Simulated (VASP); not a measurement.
MoSe2: single point with r2SCAN

MoSe2, a slab with vacuum:

```
Mo Se
1.0
     3.31893    0.00000    0.00000
    -1.65946    2.87427    0.00000
     0.00000    0.00000   30.97772
Mo Se
1 2
Direct
  0.33333 0.66667 0.29053
  0.66667 0.33333 0.34390
  0.66667 0.33333 0.23716
```

```
Program                : VASP 6.6.1
Task                   : single point
Functional             : r2SCAN
Potentials or basis    : VASP PAW PBE potentials, release 64 (Mo_sv, Se)
Cutoff                 : 440 eV
k mesh                 : 12 × 12 × 1
Occupations            : gaussian, width 0.01 eV
Spin                   : no spin polarisation
Dipole correction      : yes
Further INCAR settings : ALGO = Normal; EDIFF = 1e-06; NBANDS = 20
```

- Largest force: 0.037 eV/Å
- Band gap on the k mesh: 1.53 eV
- Ionisation potential of the upper face: 5.57 eV

Forces on the atoms (eV/Å):
```
Mo   0.000  0.000  0.000
Se   0.000  0.000  0.037
Se   0.000  0.000 -0.037
```

Levels at points of the mesh, in eV from the valence-band top:
| k point | band 10 | band 11 | band 12 | band 13 | band 14 | band 15 | band 16 | band 17 |
| --- | --- | --- | --- | --- | --- | --- | --- | --- |
| (0.00, 0.00, 0.00) | -1.87 | -1.30 | -1.30 | -0.18 | 2.99 | 2.99 | 3.25 | 3.25 |
| (0.50, 0.00, 0.00) | -2.96 | -1.96 | -0.82 | -0.70 | 1.99 | 2.44 | 3.86 | 4.27 |

Wall time 8.8 min on 1 thread of Intel(R) Xeon(R) Processor (Emerald Rapids), with other jobs on the host, peak memory 0.43 GiB.

Caveat: the PAW data sets were made with another functional, which shifts forces and pressure a little.
